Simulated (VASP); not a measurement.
# ZnS (P6_3mc) in VASP: electric field gradients with r2SCAN

Aim: the electric field gradients of ZnS with r2SCAN.

Program: VASP 6.6.1. These are calculated values, not measurements. Logs are shortened: lines on timing, memory, paths and dates and some standing lists are left out, and cuts for length are marked.

**1. The cell of the first run**

The structure is hexagonal, space group P6_3mc (No. 186). Conventional cell: a = 3.807 Å, b = 3.807 Å, c = 43.596 Å, α = 90.00°, β = 90.00°, γ = 120.00°. Within 3.1 Å of Zn (site symmetry 3m) lie 4 S at 2.33 Å. Zn (site symmetry 3m) has 4 S at 2.33 Å within 3.1 Å. Within 3.1 Å of Zn (site symmetry 3m) lie 4 S at 2.33 Å. Within 3.1 Å of Zn (site symmetry 3m) lie 4 S at 2.33 Å. Within 3.1 Å of Zn (site symmetry 3m) lie 4 S at 2.33 Å. Within 3.1 Å of Zn (site symmetry 3m) lie 4 S at 2.33 Å. Zn (site symmetry 3m) has 4 S at 2.33 to 2.34 Å within 3.1 Å. S (site symmetry 3m) has 4 Zn at 2.33 Å within 3.1 Å.

**2. Electric field gradients, r2SCAN**

File POSCAR:

```
ZnS
1.0
    3.8074753142      0.0000000000      0.0000000000
   -1.9037376571      3.2973703464      0.0000000000
    0.0000000000      0.0000000000     43.5957284600
Zn S
14 14
Direct
    0.6666666667      0.3333333333      0.0715050800
    0.0000000000      0.0000000000      0.6428813400
    0.3333333333      0.6666666667      0.7857491400
    0.3333333333      0.6666666667      0.5715050800
    0.0000000000      0.0000000000      0.1428813400
    0.0000000000      0.0000000000      0.3571544700
    0.6666666667      0.3333333333      0.9285596600
    0.3333333333      0.6666666667      0.2143104300
    0.6666666667      0.3333333333      0.7143104300
    0.6666666667      0.3333333333      0.2857491400
    0.3333333333      0.6666666667      0.0000286900
    0.6666666667      0.3333333333      0.5000286900
    0.0000000000      0.0000000000      0.8571544700
    0.3333333333      0.6666666667      0.4285596600
    0.3333333333      0.6666666667      0.4820490500
    0.3333333333      0.6666666667      0.0536097400
    0.6666666667      0.3333333333      0.3392631600
    0.0000000000      0.0000000000      0.4106651700
    0.6666666667      0.3333333333      0.7678346700
    0.0000000000      0.0000000000      0.9106651700
    0.0000000000      0.0000000000      0.1964001800
    0.6666666667      0.3333333333      0.1249902300
    0.3333333333      0.6666666667      0.8392631600
    0.6666666667      0.3333333333      0.9820490500
    0.6666666667      0.3333333333      0.5536097400
    0.3333333333      0.6666666667      0.2678346700
    0.0000000000      0.0000000000      0.6964001800
    0.3333333333      0.6666666667      0.6249902300
```

File INCAR.step1:

```
SYSTEM = ZnS
PREC = Accurate
ENCUT = 520
ISMEAR = -1
SIGMA = 0.02
LREAL = Auto
LASPH = .TRUE.
NELM = 100
NBANDS = 146
GGA = PE
ALGO = Normal
EDIFF = 1E-4
LWAVE = .TRUE.
LCHARG = .FALSE.
LUSENCCL = .FALSE.
```

File INCAR.step2:

```
SYSTEM = ZnS
PREC = Accurate
ENCUT = 520
EDIFF = 1E-8
ISMEAR = -1
SIGMA = 0.02
LREAL = Auto
LASPH = .TRUE.
NELM = 100
ALGO = Normal
ISIF = 2
LWAVE = .FALSE.
LCHARG = .FALSE.
METAGGA = R2SCAN
LMIXTAU = .TRUE.
LEFG = .TRUE.
NBANDS = 146
ISTART = 1
LUSENCCL = .FALSE.
```

File KPOINTS:

```
regular mesh
0
G
  8 8 1
  0 0 0
```

Potentials or basis: VASP PAW PBE potentials, release 64 (Zn, S).

Run with:

```bash
$ cat potpaw_PBE.64/Zn/POTCAR potpaw_PBE.64/S/POTCAR > POTCAR
$ cp INCAR.step1 INCAR
$ mpirun -np 1 vasp_std > vasp.out
$ cp INCAR.step2 INCAR
$ mpirun -np 1 vasp_std > vasp.out
```

OUTCAR:

```text
SYSTEM = ZnS
   PREC = Accurate
   ENCUT = 520
   EDIFF = 1E-8
   ISMEAR = -1
   LREAL = Auto
   LASPH = .TRUE.
   NELM = 100
   ISIF = 2
   METAGGA = R2SCAN
   ISTART = 1

 ion  position               nearest neighbor table
   1  0.667  0.333  0.072-  22 2.33  16 2.33  16 2.33  16 2.33
   2  0.000  0.000  0.643-  28 2.33  28 2.33  28 2.33  27 2.33
   3  0.333  0.667  0.786-  19 2.33  19 2.33  19 2.33  23 2.33
   4  0.333  0.667  0.572-  28 2.33  25 2.33  25 2.33  25 2.33
   5  0.000  0.000  0.143-  22 2.33  22 2.33  22 2.33  21 2.33
   6  0.000  0.000  0.357-  17 2.33  17 2.33  17 2.33  18 2.33
[... 20 lines left out ...]
  27  0.000  0.000  0.696-   9 2.33   9 2.33   9 2.33   2 2.33
  28  0.333  0.667  0.625-   4 2.33   2 2.33   2 2.33   2 2.33

  LATTYP: Found a hexagonal cell.
 ALAT       =     3.8074753142
 C/A-ratio  =    11.4500357487

  Lattice vectors:

 A1 = (   3.8074753142,   0.0000000000,   0.0000000000)
 A2 = (  -1.9037376571,   3.2973703464,   0.0000000000)
 A3 = (   0.0000000000,   0.0000000000,  43.5957284600)

Analysis of symmetry for initial positions (statically):
=====================================================================
 Subroutine PRICEL returns:
 Original cell was already a primitive cell.

 Routine SETGRP: Setting up the symmetry group for a
 hexagonal supercell.

 Subroutine GETGRP returns: Found 12 space group operations
 (whereof  6 operations were pure point group operations)
 out of a pool of 24 trial point group operations.

The static configuration has the point symmetry C_3v.
 The point group associated with its full space group is C_6v.

Analysis of symmetry for dynamics (positions and initial velocities):
=====================================================================
 Subroutine PRICEL returns:
 Original cell was already a primitive cell.

 Routine SETGRP: Setting up the symmetry group for a
 hexagonal supercell.

 Subroutine GETGRP returns: Found 12 space group operations
 (whereof  6 operations were pure point group operations)
 out of a pool of 24 trial point group operations.
[... 1600 lines left out ...]
    137       7.3197      0.00000
    138       7.5195      0.00000
 [bands above 138 left out]

------------------------ aborting loop because EDIFF is reached ----------------------------------------

  FORCE on cell =-STRESS in cart. coord.  units (eV):
  Direction    XX          YY          ZZ          XY          YZ          ZX
  --------------------------------------------------------------------------------------
  -------------------------------------------------------------------------------------
  Total        0.3924569      0.3924569      0.1338713      0.0000000      0.0000000      0.0000000
  in kB        1.1488249      1.1488249      0.3918766      0.0000000      0.0000000      0.0000000
  external PRESSURE =       0.8965088 kB  Pullay stress =       0.0000000 kB

 VOLUME and BASIS-vectors are now :
 -----------------------------------------------------------------------------
  energy-cutoff  :      520.00
  volume of cell :      547.33
      direct lattice vectors                 reciprocal lattice vectors
     3.807475314  0.000000000  0.000000000     0.262641230  0.151635985 -0.000000000
    -1.903737657  3.297370346  0.000000000     0.000000000  0.303271970  0.000000000
     0.000000000  0.000000000 43.595728460     0.000000000 -0.000000000  0.022938027

 POSITION                                       TOTAL-FORCE (eV/Angst)
 -----------------------------------------------------------------------------------
      1.90374      1.09912      3.11732        -0.000000      0.000000     -0.007193
      0.00000      0.00000     28.02688         0.000000     -0.000000      0.018410
     -0.00000      2.19825     34.25531         0.000000      0.000000     -0.014893
     -0.00000      2.19825     24.91518         0.000000      0.000000     -0.007193
      0.00000      0.00000      6.22902         0.000000      0.000000      0.018410
      0.00000      0.00000     15.57041        -0.000000     -0.000000     -0.003830
[... 20 lines left out ...]
      0.00000      0.00000     30.36007        -0.000000      0.000000      0.009655
     -0.00000      2.19825     27.24690        -0.000000      0.000000      0.003631
 -----------------------------------------------------------------------------------
    total drift:                               -0.000003     -0.000005     -0.019060

  FREE ENERGIE OF THE ION-ELECTRON SYSTEM (eV)
  ---------------------------------------------------
  free  energy   TOTEN  =      -264.1331419472 eV

  energy  without entropy=     -264.1331419472  energy(sigma->0) =     -264.13314195

 Electric field gradients (V/A^2)
---------------------------------------------------------------------
 ion       V_xx      V_yy      V_zz      V_xy      V_xz      V_yz
---------------------------------------------------------------------
   1      -0.182    -0.176     0.357     0.006     0.000    -0.000
   2      -0.047    -0.046     0.093     0.001     0.000    -0.000
   3       0.003     0.009    -0.012     0.006    -0.000     0.000
   4      -0.182    -0.176     0.357     0.006    -0.000     0.000
   5      -0.047    -0.046     0.093     0.001    -0.000     0.000
   6      -0.018    -0.016     0.034     0.001    -0.000     0.000
[... 20 lines left out ...]
  27      -0.298    -0.297     0.595     0.000    -0.000     0.000
  28      -0.274    -0.275     0.549    -0.000    -0.000     0.000
---------------------------------------------------------------------

 Electric field gradients after diagonalization (V/A^2)
 (convention: |V_zz| > |V_xx| > |V_yy|)
----------------------------------------------------------------------
 ion       V_xx      V_yy      V_zz     asymmetry (V_yy - V_xx)/ V_zz
----------------------------------------------------------------------
   1      -0.185    -0.172     0.357       0.036
   2      -0.047    -0.045     0.093       0.025
   3      -0.012    -0.001     0.012       0.913
   4      -0.185    -0.172     0.357       0.036
   5      -0.047    -0.045     0.093       0.025
   6      -0.018    -0.016     0.034       0.068
[... 20 lines left out ...]
  27      -0.298    -0.297     0.595       0.002
  28      -0.275    -0.274     0.549       0.002
----------------------------------------------------------------------

           NMR quadrupolar parameters

 Cq : quadrupolar parameter    Cq=e*Q*V_zz/h
 eta: asymmetry parameters     (V_yy - V_xx)/ V_zz
 Q  : nuclear electric quadrupole moment in mb (millibarn)
----------------------------------------------------------------------
 ion       Cq(MHz)       eta       Q (mb)
----------------------------------------------------------------------
   1       0.001       0.036       1.000
   2       0.000       0.025       1.000
   3       0.000       0.913       1.000
   4       0.001       0.036       1.000
   5       0.000       0.025       1.000
   6       0.000       0.068       1.000
[... 20 lines left out ...]
  27       0.001       0.002       1.000
  28       0.001       0.002       1.000
----------------------------------------------------------------------
```

OUTCAR.step1:

```text
SYSTEM = ZnS
   PREC = Accurate
   ENCUT = 520
   ISMEAR = -1
   LREAL = Auto
   LASPH = .TRUE.
   NELM = 100
[... 1699 lines left out ...]
      0.00000      0.00000     15.57041        -0.000000      0.000000     -0.003139
[... 20 lines left out ...]
      0.00000      0.00000     30.36007        -0.000000     -0.000000      0.006100
     -0.00000      2.19825     27.24690        -0.000000     -0.000000      0.004259
 -----------------------------------------------------------------------------------
    total drift:                               -0.000005     -0.000008      0.005542

  FREE ENERGIE OF THE ION-ELECTRON SYSTEM (eV)
  ---------------------------------------------------
  free  energy   TOTEN  =       -95.7923713717 eV

  energy  without entropy=      -95.7923713717  energy(sigma->0) =      -95.79237137
```

Run time: 5.5 min. Hardware: 1 × NVIDIA H100 80GB with 1 thread of Intel Xeon 8481C, shared host; peak memory 1.7 GiB.

What came out:

```
Free energy                             : -264.1331 eV
Pressure                                : 0.1 GPa
Largest force                           : 0.018 eV/Å
Band gap on the k mesh                  : 2.73 eV
Largest electric field gradient by atom : Zn +0.4, +0.1, -0.0, +0.0, -0.8 (each value once); S +1.1, +2.3, +0.5, +0.6 (each value once) V/Å²
```

Forces in eV/Å, atoms in the order of the input:
```
Zn   0.000  0.000 -0.007
Zn   0.000  0.000  0.018
Zn   0.000  0.000 -0.015
Zn   0.000  0.000 -0.007
Zn   0.000  0.000  0.018
Zn   0.000  0.000 -0.004
Zn   0.000  0.000 -0.016
Zn   0.000  0.000  0.002
Zn   0.000  0.000  0.002
Zn   0.000  0.000 -0.015
Zn   0.000  0.000 -0.008
Zn   0.000  0.000 -0.008
Zn   0.000  0.000 -0.004
Zn   0.000  0.000 -0.016
S    0.000  0.000  0.005
S    0.000  0.000  0.005
S    0.000  0.000  0.002
S    0.000  0.000 -0.002
S    0.000  0.000  0.007
S    0.000  0.000 -0.002
S    0.000  0.000  0.010
S    0.000  0.000  0.004
S    0.000  0.000  0.002
S    0.000  0.000  0.005
S    0.000  0.000  0.005
S    0.000  0.000  0.007
S    0.000  0.000  0.010
S    0.000  0.000  0.004
```

Electric field gradients, principal values (V/Å²):
```tsv
atom	least	middle	greatest (by size)
1 Zn	-0.172	-0.185	0.357
2 Zn	-0.045	-0.047	0.093
3 Zn	-0.001	-0.012	0.012
4 Zn	-0.172	-0.185	0.357
5 Zn	-0.045	-0.047	0.093
6 Zn	-0.016	-0.018	0.034
7 Zn	-0.008	-0.021	0.029
8 Zn	-0.033	-0.046	0.079
9 Zn	-0.033	-0.046	0.079
10 Zn	-0.001	-0.012	0.012
11 Zn	0.408	0.421	-0.829
12 Zn	0.408	0.421	-0.829
13 Zn	-0.016	-0.018	0.034
14 Zn	-0.008	-0.021	0.029
15 S	-0.526	-0.527	1.053
16 S	-1.135	-1.135	2.270
17 S	-0.265	-0.266	0.531
18 S	-0.271	-0.273	0.544
19 S	-0.321	-0.322	0.643
20 S	-0.271	-0.273	0.544
21 S	-0.297	-0.298	0.595
22 S	-0.274	-0.275	0.549
23 S	-0.265	-0.266	0.531
24 S	-0.526	-0.527	1.053
25 S	-1.135	-1.135	2.270
26 S	-0.321	-0.322	0.643
27 S	-0.297	-0.298	0.595
28 S	-0.274	-0.275	0.549
```

Caveat: without QUAD_EFG the Cq values of the log hold for a quadrupole moment of 1 mb, not for the nuclei; the PAW data sets were made with another functional, which shifts forces and pressure a little.
